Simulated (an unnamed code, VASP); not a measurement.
# One calculation of Al2BAs2, two programs

```
Al B As
1.0
     2.70067    0.00000    0.00000
     0.00000    2.70067    0.00000
     0.00000    0.00000   12.39072
Al B As
2 1 2
Direct
  0.00000 0.00000 0.32884
  0.00000 0.00000 0.67116
  0.00000 0.00000 0.50000
  0.00000 0.00000 0.10741
  0.00000 0.00000 0.89259
```

Alike in both runs: functional PBE; k mesh 14 × 14 × 4; occupations gaussian, width 0.1 eV; no spin polarisation.

The unnamed code relaxed the structure, and its values are those at the end. VASP's run is a single point on that final structure, the one shown.

|  | VASP | unnamed code |
| --- | --- | --- |
| version | VASP 6.6.1 | unnamed code |
| potentials or method | VASP PAW PBE potentials, release 64 (Al, B, As) | scalar-relativistic, plane waves, PAW |
| plane-wave cutoff (eV) | 520 | 420 |
| valence electrons in the cell | 19 | 39 |

|  | VASP | unnamed code | unnamed code less VASP |
| --- | --- | --- | --- |
| gap on the k mesh at the Fermi level (eV) | none | none | - |
| pressure (GPa) | 0.1 | 0.0 | -0.08 |
| rms of the force components (eV/Å) | 0.007 | 0.003 | -0.0038 |

A gap of «none» marks a metal or a gap that the smearing closes. With one functional, cell and mesh, what is left measures potentials, basis and numerics. VASP's potentials hold 19 valence electrons a cell and the unnamed code's 39, so a difference there can come from the potentials and not from the codes.

Run times:

- unnamed code: 177 s of wall time on 1 thread of an AMD EPYC 7571, started by `dft run input.yaml --threads 1 --pin off --max-ram 2560MiB --backend cpu --events-out ev --progress --plain --runs-dir out`.

Each run was timed once on a host shared with other jobs, which can slow it. The unnamed code's time covers its whole relaxation, of 6 steps. The unnamed code was a development build.
